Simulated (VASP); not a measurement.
A run of VASP 6.6.1:

The input INCAR:

```
SYSTEM = NbIn2Se3
  PREC = Accurate
  ENCUT = 520
  EDIFF = 1E-6
  ISMEAR = 0
  SIGMA = 0.1
  LREAL = .False.
  LASPH = .True.
  NELM = 150
  ALGO = Normal
  ISIF = 2
  LWAVE = .False.
  LCHARG = .False.
  ISPIN = 2
  MAGMOM = 3.1 -0.01 -0.01 -0.15 -0.15 -0.02
  LORBIT = 11
  LMAXMIX = 4
  GGA = PE
  NBANDS = 42
```

The input KPOINTS:

```
regular mesh
0
Gamma
  6 6 2
  0 0 0
```

File POSCAR:

```
NbIn2Se3
1.0
    4.9081598800      0.0000000000      0.0000000000
   -2.4540799400      4.2505911400      0.0000000000
    0.0000000000      0.0000000000      8.7494020900
Nb In Se
1 2 3
Direct
    0.0000000000      0.0000000000      0.5000000000
    0.3333333300      0.6666666700      0.0936193200
    0.6666666700      0.3333333300      0.9063806800
    0.3333333300      0.6666666700      0.7543061600
    0.6666666700      0.3333333300      0.2456938400
    0.0000000000      0.0000000000      0.0000000000
```

Potentials or basis: VASP PAW PBE potentials, release 64 (Nb_sv, In_d, Se).

Command:

```console
$ cat potpaw_PBE.64/Nb_sv/POTCAR potpaw_PBE.64/In_d/POTCAR potpaw_PBE.64/Se/POTCAR > POTCAR
$ mpirun -np 1 vasp_std > vasp.out
```

Hardware: 1 thread of Intel Xeon 8481C, on a shared host.

Q: How long does it take, and how much memory?

A: Run time: 4.3 min on 1 thread of Intel Xeon 8481C (shared host), peak memory 0.5 GiB. Counts: scf iterations 19, k points 14.
